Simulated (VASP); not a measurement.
Input of a VASP 6.6.1 run:

File INCAR:

```
ALGO     = Normal         # electronic algorithm
EDIFF    = 1E-7           # SCF threshold, eV
EDIFFG   = -0.002         # ionic threshold
ENCUT    = 500            # plane-wave cutoff, eV
GGA_COMPAT= F            
IBRION   = 2              # ionic algorithm
ISIF     = 3              # what is computed and relaxed
ISMEAR   = 0              # smearing method
LASPH    = T              # aspherical terms in the spheres
LCHARG   = F              # write CHGCAR
LREAL    = F              # projectors in reciprocal space
LWAVE    = F              # write WAVECAR
NELM     = 120            # most SCF steps
NELMIN   = 4            
NSW      = 100            # ionic steps
PREC     = Accurate       # precision mode
SIGMA    = 0.02           # smearing width, eV
```

KPOINTS

```
k-points
0
Gamma
  8 8 8
```

Contents of POSCAR:

```
GaAs
1.0
    0.0000000000      2.8015691422      2.8015691422
    2.8015691422      0.0000000000      2.8015691422
    2.8015691422      2.8015691422      0.0000000000
Ga As
1 1
Direct
    0.0000000000      0.0000000000      0.0000000000
    0.7500000000      0.7500000000      0.7500000000
```

Potentials or basis: VASP PAW LDA potentials, release 64 (Ga_d, As).

Launch:

```bash
$ cat potpaw_LDA.64/Ga_d/POTCAR potpaw_LDA.64/As/POTCAR > POTCAR
$ mpirun -np 1 vasp_std > vasp.out
```

(1) Estimate the space group after relaxing (to 0.1 Å).

(2) What does it give for the relaxed volume?

(3) Predict the band gap on the k mesh.

## Answers

(1) F-43m (No. 216).

(2) 22.08 Å³/atom.

(3) 0.50 eV.

Caveat: semilocal functionals underestimate gaps, and a narrow one can read as zero.

Time and hardware: the LDA cell relaxation behind this (2 atoms in its input) took 38 s of wall time on one MPI rank of Intel Xeon 8481C. The host was shared with other jobs, which can slow a run.
